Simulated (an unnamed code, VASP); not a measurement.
**One calculation of WC, two programs**

```xyz
2
Lattice="2.9005 0.0000 0.0000 -1.4503 2.5119 0.0000 0.0000 0.0000 2.8290" Properties=species:S:1:pos:R:3 pbc="T T T"
W     0.0000    0.2250   -0.2250
C     1.4503    0.8373    1.4145
```

Alike in both runs: task single point; functional PBEsol; k mesh 18 × 18 × 16; occupations gaussian, width 0.15 eV; no spin polarisation.

|  | VASP | unnamed code |
| --- | --- | --- |
| version | VASP 6.6.1 | unnamed code |
| potentials or method | VASP PAW PBE potentials, release 64 (W_sv, C) | scalar-relativistic, plane waves, PAW |
| plane-wave cutoff (eV) | 520 | 420 |
| valence electrons in the cell | 18 | 18 |

|  | VASP | unnamed code | unnamed code less VASP |
| --- | --- | --- | --- |
| gap on the k mesh at the Fermi level (eV) | none | none | - |
| pressure (GPa) | 19.5 | 18.1 | -1.47 |
| traceless stress, the component that is largest in VASP (GPa) | -17.70 | -17.28 | +0.417 |
| rms of the force components (eV/Å) | 2.952 | 2.923 | -0.0293 |

VASP's potentials were made for PBE, not for PBEsol. Atom by atom the forces differ by 0.030 eV/Å (rms over components). A gap of «none» marks a metal or a gap that the smearing closes.

Neither program's run includes spin-orbit coupling.

Run times:

|  | VASP | unnamed code |
| --- | --- | --- |
| wall time | not given | 34 s |
| run on | 1 core | 1 thread |
| processor | Intel Xeon 6975P-C (Granite Rapids) | Arm Neoverse V1 |
| launch command | `mpirun -np 1 vasp_std > vasp.out` | `dft run input.yaml --threads 1 --pin off --max-ram 2560MiB --backend cpu --events-out ev --progress --plain --runs-dir out` |

Each run was timed once on a host shared with other jobs, which can slow it. A time includes anything else that the run computed. The unnamed code was a development build. These times show the scale of the cost.
